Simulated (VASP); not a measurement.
# In2O3 (R-3c) in VASP: further runs

Aim: see how the results for In2O3 move with the level of theory and the settings. Levels: BLYP, PBE, LDA, PBEsol+D3(BJ). Tasks: relaxation of cell and atoms, single point.

All numbers are computed with VASP 6.6.1; they aren't measurements. Logs are shortened: lines on timing, memory, paths and dates and some standing lists are left out, and cuts for length are marked.

**The experiment to reproduce.**

“Fabrication and performance enhancement of an In2O3/BiVO4 heterojunction for N-butanol gas sensing applications”, 2024, pmc:11650617 reports, for a powder of In2O3: band gap 3.08 eV (optical).

How close the calculation comes is told below.

## (1) The cell of the first run

Symmetry: R-3c, No. 167, trigonal system. The conventional cell has a = 5.487 Å, b = 5.487 Å, c = 14.510 Å, α = 90.00°, β = 90.00°, γ = 120.00°. Within 2.8 Å of In (site symmetry 3) lie 6 O at 2.12 to 2.26 Å. Within 3.1 Å of O (site symmetry 2) lie 4 In at 2.12 to 2.26 Å and 8 O at 2.83 to 3.10 Å.

## (2) Relaxation of cell and atoms, BLYP

Contents of INCAR:

```
  AGGAC = 1.0
  AGGAX = 1.0
  ALDAC = 0.0
  ALDAX = 1.0
  ALGO = Normal
  EDIFF = 1E-6
  EDIFFG = -0.01
  ENCUT = 600
  GGA = B5
  IBRION = 2
  ISIF = 3
  ISMEAR = -1
  LASPH = T
  LCHARG = F
  LREAL = F
  LWAVE = F
  NELM = 100
  NSW = 60
  PREC = Accurate
  SIGMA = 0.05
```

Contents of KPOINTS:

```
k-points
0
Gamma
  6 6 6
```

Contents of POSCAR:

```
In2O3
1.0
    2.7435000000      1.5839604635      4.8366666667
   -2.7435000000      1.5839604635      4.8366666667
    0.0000000000     -3.1679209270      4.8366666667
In O
4 6
Direct
    0.8573100000      0.8573100000      0.8573100000
    0.6426900000      0.6426900000      0.6426900000
    0.1426900000      0.1426900000      0.1426900000
    0.3573100000      0.3573100000      0.3573100000
    0.0480000000      0.7500000000      0.4520000000
    0.7500000000      0.4520000000      0.0480000000
    0.4520000000      0.0480000000      0.7500000000
    0.9520000000      0.2500000000      0.5480000000
    0.2500000000      0.5480000000      0.9520000000
    0.5480000000      0.9520000000      0.2500000000
```

Potentials or basis: VASP PAW PBE potentials, release 64 (In_d, O).

Run with:

```sh
$ cat potpaw_PBE.64/In_d/POTCAR potpaw_PBE.64/O/POTCAR > POTCAR
$ mpirun -np 1 vasp_std > vasp.out
```

OUTCAR:

```text
EDIFF = 1E-6
   EDIFFG = -0.01
   ENCUT = 600
   GGA = B5
   IBRION = 2
   ISIF = 3
   ISMEAR = -1
   LASPH = T
   LREAL = F
   NELM = 100
   NSW = 60
   PREC = Accurate

 ion  position               nearest neighbor table
   1  0.857  0.857  0.857-   8 2.12  10 2.12   9 2.12   6 2.26   5 2.26   7 2.26   2 3.11   3 3.24
                             3 3.24   3 3.24   2 3.61   2 3.61   2 3.61   4 3.99   4 3.99   4 3.99
   2  0.643  0.643  0.643-   9 2.12  10 2.12   8 2.12   6 2.26   5 2.26   7 2.26   1 3.11   4 3.24
                             4 3.24   4 3.24   1 3.61   1 3.61   1 3.61   3 3.99   3 3.99   3 3.99
   3  0.143  0.143  0.143-   5 2.12   7 2.12   6 2.12   8 2.26   9 2.26  10 2.26   4 3.11   1 3.24
                             1 3.24   1 3.24   4 3.61   4 3.61   4 3.61   2 3.99   2 3.99   2 3.99
   4  0.357  0.357  0.357-   6 2.12   7 2.12   5 2.12   8 2.26   9 2.26  10 2.26   3 3.11   2 3.24
                             2 3.24   2 3.24   3 3.61   3 3.61   3 3.61   1 3.99   1 3.99   1 3.99
   5  0.048  0.750  0.452-   3 2.12   4 2.12   1 2.26   2 2.26
   6  0.750  0.452  0.048-   4 2.12   3 2.12   1 2.26   2 2.26
   7  0.452  0.048  0.750-   3 2.12   4 2.12   1 2.26   2 2.26
   8  0.952  0.250  0.548-   1 2.12   2 2.12   3 2.26   4 2.26
   9  0.250  0.548  0.952-   2 2.12   1 2.12   3 2.26   4 2.26
  10  0.548  0.952  0.250-   1 2.12   2 2.12   3 2.26   4 2.26

  LATTYP: Found a trigonal (rhomboedric) cell.
 ALAT       =     5.7817875648
 COS(alpha) =     0.5496857780

  Lattice vectors:

 A1 = (   2.7435000000,   1.5839604635,   4.8366666667)
 A2 = (  -2.7435000000,   1.5839604635,   4.8366666667)
 A3 = (   0.0000000000,  -3.1679209270,   4.8366666667)

Analysis of symmetry for initial positions (statically):
=====================================================================
 Subroutine PRICEL returns:
 Original cell was already a primitive cell.

 Routine SETGRP: Setting up the symmetry group for a
 trigonal (rhombohedral) supercell.

 Subroutine GETGRP returns: Found 12 space group operations
 (whereof  6 operations were pure point group operations)
 out of a pool of 12 trial point group operations.

The static configuration has the point symmetry S_6 .
 The point group associated with its full space group is D_3d.

Analysis of symmetry for dynamics (positions and initial velocities):
=====================================================================
 Subroutine PRICEL returns:
 Original cell was already a primitive cell.

 Routine SETGRP: Setting up the symmetry group for a
 trigonal (rhombohedral) supercell.

 Subroutine GETGRP returns: Found 12 space group operations
 (whereof  6 operations were pure point group operations)
 out of a pool of 12 trial point group operations.

The dynamic configuration has the point symmetry S_6 .
 The point group associated with its full space group is D_3d.

 Subroutine INISYM returns: Found 12 space group operations
 (whereof  6 operations are pure point group operations),
 and found     1 'primitive' translations

----------------------------------------------------------------------------------------

                                     Primitive cell

  volume of cell :     126.1092

  direct lattice vectors                    reciprocal lattice vectors
     2.743500000  1.583960463  4.836666667     0.182248952  0.105221482  0.068917988
    -2.743500000  1.583960463  4.836666667    -0.182248952  0.105221482  0.068917988
     0.000000000 -3.167920927  4.836666667     0.000000000 -0.210442963  0.068917988

  length of vectors
     5.781787565  5.781787565  5.781787565     0.221440578  0.221440578  0.221440578

  position of ions in fractional coordinates (direct lattice)
     0.857310000  0.857310000  0.857310000
     0.642690000  0.642690000  0.642690000
     0.142690000  0.142690000  0.142690000
     0.357310000  0.357310000  0.357310000
     0.048000000  0.750000000  0.452000000
     0.750000000  0.452000000  0.048000000
     0.452000000  0.048000000  0.750000000
     0.952000000  0.250000000  0.548000000
     0.250000000  0.548000000  0.952000000
     0.548000000  0.952000000  0.250000000

  ion indices of the primitive-cell ions
   primitive index   ion index
                 1           1
                 2           2
                 3           3
                 4           4
                 5           5
                 6           6
                 7           7
                 8           8
                 9           9
                10          10

----------------------------------------------------------------------------------------

 KPOINTS: k-points

Automatic generation of k-mesh.
 Grid dimensions read from file:
 generate k-points for:    6    6    6

 Generating k-lattice:

  Cartesian coordinates                     Fractional coordinates (reciprocal lattice)
     0.030374825  0.017536914  0.011486331     0.166666667 -0.000000000 -0.000000000
    -0.030374825  0.017536914  0.011486331    -0.000000000  0.166666667 -0.000000000
     0.000000000 -0.035073827  0.011486331    -0.000000000 -0.000000000  0.166666667

  Length of vectors
     0.036906763  0.036906763  0.036906763

  Shift w.r.t. Gamma in fractional coordinates (k-lattice)
     0.000000000  0.000000000  0.000000000

 Subroutine IBZKPT returns following result:
 ===========================================

 Found     32 irreducible k-points:

 Following reciprocal coordinates:
            Coordinates               Weight
  0.000000  0.000000  0.000000      1.000000
  0.166667 -0.000000  0.000000      6.000000
  0.333333 -0.000000  0.000000      6.000000
  0.500000 -0.000000  0.000000      3.000000
  0.166667  0.166667  0.000000      6.000000
  0.333333  0.166667 -0.000000     12.000000
[... 16 lines left out ...]
  0.500000  0.500000  0.166667      6.000000
 -0.333333  0.500000  0.166667     12.000000
 [... further k-points ...]
   k-points           NKPTS =     32   k-points in BZ     NKDIM =     32   number of bands    NBANDS=     52
   number of dos      NEDOS =    301   number of ions     NIONS =     10
   total plane-waves  NPLWV = 110592
   dimension x,y,z NGX =    48 NGY =   48 NGZ =   48
   dimension x,y,z NGXF=    96 NGYF=   96 NGZF=   96
   ions per type =               4   6
   NGX,Y,Z   is equivalent  to a cutoff of  13.80, 13.80, 13.80 a.u.
   NGXF,Y,Z  is equivalent  to a cutoff of  27.60, 27.60, 27.60 a.u.
 SYSTEM =  unknown system
   PREC   = accura    normal or accurate (medium, high low for compatibility)
   ISTART =      0    job   : 0-new  1-cont  2-samecut
   ICHARG =      2    charge: 1-file 2-atom 10-const
   ISPIN  =      1    spin polarized calculation?
   LNONCOLLINEAR =      F non collinear calculations
   LSORBIT =      F    spin-orbit coupling
   LASPH  =      T    aspherical Exc in radial PAW
   ENCUT  =  600.0 eV  44.10 Ry    6.64 a.u.  11.55 11.55 11.55*2*pi/ulx,y,z
   NELM   =    100;   NELMIN=  2; NELMDL= -5     # of ELM steps
   EDIFF  = 0.1E-05   stopping-criterion for ELM
   LREAL  =      F    real-space projection
   EDIFFG = -.1E-01   stopping-criterion for IOM
   NSW    =     60    number of steps for IOM
   IBRION =      2    ionic relax: 0-MD 1-quasi-New 2-CG
   NFREE  =      1    steps in history (QN), initial steepest desc. (CG)
   ISIF   =      3    stress and relaxation
   ISYM   =      2    0-nonsym 1-usesym 2-fastsym
   POTIM  = 0.5000    time-step for ionic-motion
   TEBEG  =    0.0;   TEEND  =   0.0 temperature during run
   PSTRESS=    0.0 pullay stress
   NELECT =      88.0000    total number of electrons
   NUPDOWN=      -1.0000    fix difference up-down
   EMIN   =  10.00;   EMAX   =-10.00  energy-range for DOS
   EFERMI =   0.00;   METHOD = LEGACY
   ISMEAR =    -1;   SIGMA  =   0.05  broadening in eV -4-tet -1-fermi 0-gaus
   EFERMI_NEDOS =   21; number of points for ismear=-14 and -15
   IALGO  =     38    algorithm
   IMIX   =      4    mixing-type and parameters
     AMIX     =   0.40;   BMIX     =  1.00
     AMIX_MAG =   1.60;   BMIX_MAG =  1.00
  volume/ion in A,a.u.               =      12.61        85.10
  Fermi-wavevector in a.u.,A,eV,Ry     =   1.452068  2.744010 28.687886  2.108500
  Thomas-Fermi vector in A             =   2.569492
   LORBIT       =      0    0 simple, 1 ext, 2 COOP (PROOUT), +10 PAW based schemes
   GGA     = B5    functional components
   LHFCALC =     F    Hartree Fock is set to
   AEXX    =    0.0000 exact exchange contribution
   IVDW    =     0    specifies the selected vdW correction
   LEPSILON=     F    determine dielectric tensor
   LRPA    =     F    only Hartree local field effects (RPA)
 conjugate gradient relaxation of ions
 non-spin polarized calculation
  energy-cutoff  :      600.00
  volume of cell :      126.11
 maximum number of plane-waves:      4227
 NGX is ok and might be reduce to    48

--------------------------------------- Ionic step        1  -------------------------------------------

 number of electron      88.0000008 magnetization

 Free energy of the ion-electron system (eV)
  ---------------------------------------------------
  ext. energy  EPLUGINS =         0.00000000
  ---------------------------------------------------
  free energy    TOTEN  =       -51.06523541 eV

  energy without entropy =      -51.06523531  energy(sigma->0) =      -51.06523536

------------------------ aborting loop because EDIFF is reached ----------------------------------------

  FORCE on cell =-STRESS in cart. coord.  units (eV):
  Direction    XX          YY          ZZ          XY          YZ          ZX
  --------------------------------------------------------------------------------------
  -------------------------------------------------------------------------------------
  Total       11.8793196     11.8793196     10.5019615     -0.0000000      0.0000000      0.0000000
  in kB      150.9230036    150.9230036    133.4241041     -0.0000000      0.0000000      0.0000000
  external PRESSURE =     145.0900371 kB  Pullay stress =       0.0000000 kB
[... 29 lines left out ...]
  energy  without entropy=      -51.0652353137  energy(sigma->0) =      -51.06523536

--------------------------------------- Ionic step        2  -------------------------------------------

 number of electron      88.0000013 magnetization

 E-fermi :   4.4541     XC(G=0):  -9.9345

 val. band max:        4.1940932695   @ k =  -0.1667   0.1667   0.0000
 cond. band min:       4.4980447414   @ k =   0.0000   0.0000   0.0000
 fundamental gap:      0.3039514719
 Fermi energy:         4.4541056230

 k-point     1 :       0.0000    0.0000    0.0000
  band No.  band energies     occupation
      1     -12.4430      2.00000
      2     -11.8525      2.00000
      3     -11.8525      2.00000
      4     -11.6917      2.00000
      5     -11.6917      2.00000
      6     -11.6049      2.00000
[... 1392 lines left out ...]
  FREE ENERGIE OF THE ION-ELECTRON SYSTEM (eV)
  ---------------------------------------------------
  free  energy   TOTEN  =       -51.5278039981 eV

  energy  without entropy=      -51.5277818882  energy(sigma->0) =      -51.52779294

[... ionic steps 4 to 7 ...]

--------------------------------------- Ionic step        8  -------------------------------------------

 number of electron      87.9999985 magnetization

------------------------ aborting loop because EDIFF is reached ----------------------------------------

  FORCE on cell =-STRESS in cart. coord.  units (eV):
  Direction    XX          YY          ZZ          XY          YZ          ZX
  --------------------------------------------------------------------------------------
  -------------------------------------------------------------------------------------
  Total       -0.0491541     -0.0491541     -0.0285570      0.0000000      0.0000000      0.0000000
  in kB       -0.5735429     -0.5735429     -0.3332113      0.0000000      0.0000000      0.0000000
  external PRESSURE =      -0.4934324 kB  Pullay stress =       0.0000000 kB
[... 73 lines left out ...]
  energy  without entropy=      -51.5303292718  energy(sigma->0) =      -51.53034001

--------------------------------------- Ionic step       10  -------------------------------------------

 number of electron      87.9999986 magnetization

 Free energy of the ion-electron system (eV)
  ---------------------------------------------------
  ext. energy  EPLUGINS =         0.00000000
  ---------------------------------------------------
  free energy    TOTEN  =       -51.53041735 eV

  energy without entropy =      -51.53039664  energy(sigma->0) =      -51.53040699

 E-fermi :   5.4965     XC(G=0): -10.3014

 val. band max:        4.9911658540   @ k =  -0.1667   0.1667   0.0000
 cond. band min:       5.8007370316   @ k =   0.0000   0.0000   0.0000
 fundamental gap:      0.8095711776
 Fermi energy:         5.4965411410

 k-point     1 :       0.0000    0.0000    0.0000
  band No.  band energies     occupation
      1     -12.0430      2.00000
      2     -11.3312      2.00000
      3     -11.3312      2.00000
      4     -11.1354      2.00000
      5     -11.1354      2.00000
      6     -11.0577      2.00000
[... 1348 lines left out ...]
  FREE ENERGIE OF THE ION-ELECTRON SYSTEM (eV)
  ---------------------------------------------------
  free  energy   TOTEN  =       -51.5304173507 eV

  energy  without entropy=      -51.5303966376  energy(sigma->0) =      -51.53040699

 reached required accuracy - stopping structural energy minimisation
```

Wall time 16 min (1 thread of Intel Xeon 6975P-C (Granite Rapids), shared host); peak memory 0.46 GiB.

What came out:

```yaml
Free_energy: -51.5304 eV
Relaxed_volume: 13.73 Å³/atom
Relaxed_cell: a = 5.956 Å, b = 5.956 Å, c = 5.956 Å, α = 56.48°, β = 56.48°, γ = 56.48°
Space_group_after_relaxing_to_0.1_Å: R-3c (No. 167)
Energy_gained_by_relaxing: 46.5 meV/atom
Ionic_steps: 10
Pressure_after_relaxing: 0.0 GPa
Largest_force_after_relaxing: 0.008 eV/Å
Band_gap_on_the_k_mesh: 0.81 eV (least direct gap 0.90 eV)
```

Forces on the atoms (eV/Å):
```
In   0.000  0.000  0.000
In   0.000  0.000  0.000
In   0.000  0.000  0.000
In   0.000  0.000  0.000
O    0.004  0.007  0.000
O    0.004 -0.007  0.000
O   -0.008  0.000  0.000
O   -0.004 -0.007  0.000
O   -0.004  0.007  0.000
O    0.008  0.000  0.000
```

The path:
```tsv
step	energy change (eV)	largest force (eV/Å)	pressure (GPa)	volume (Å³)
1	0.0000	0.1064	14.51	126.11
2	-0.1251	0.1051	-9.03	148.12
3	-0.4626	0.0410	-0.11	137.23
4	-0.4626	0.0419	0.10	137.00
5	-0.4643	0.0250	0.12	137.05
6	-0.4649	0.0308	0.12	137.11
7	-0.4649	0.0307	0.10	137.11
8	-0.4651	0.0132	-0.05	137.31
9	-0.4651	0.0116	-0.07	137.32
10	-0.4652	0.0077	-0.02	137.26
```

Final structure:
```yaml
crystal:
  lattice:
    - [2.81838, 1.62719, 4.98827]
    - [-2.81838, 1.62719, 4.98827]
    - [0.00000, -3.25439, 4.98827]
  atoms:
    - { symbol: In, position: [0.85714, 0.85714, 0.85714] }
    - { symbol: In, position: [0.64286, 0.64286, 0.64286] }
    - { symbol: In, position: [0.14286, 0.14286, 0.14286] }
    - { symbol: In, position: [0.35714, 0.35714, 0.35714] }
    - { symbol: O, position: [0.04683, 0.75000, 0.45317] }
    - { symbol: O, position: [0.75000, 0.45317, 0.04683] }
    - { symbol: O, position: [0.45317, 0.04683, 0.75000] }
    - { symbol: O, position: [0.95317, 0.25000, 0.54683] }
    - { symbol: O, position: [0.25000, 0.54683, 0.95317] }
    - { symbol: O, position: [0.54683, 0.95317, 0.25000] }
```

Caveat: the PAW data sets were made with another functional, which shifts forces and pressure a little; spin-orbit coupling is left out, which moves the levels of the heavy elements.

[end of part 1 of 2]
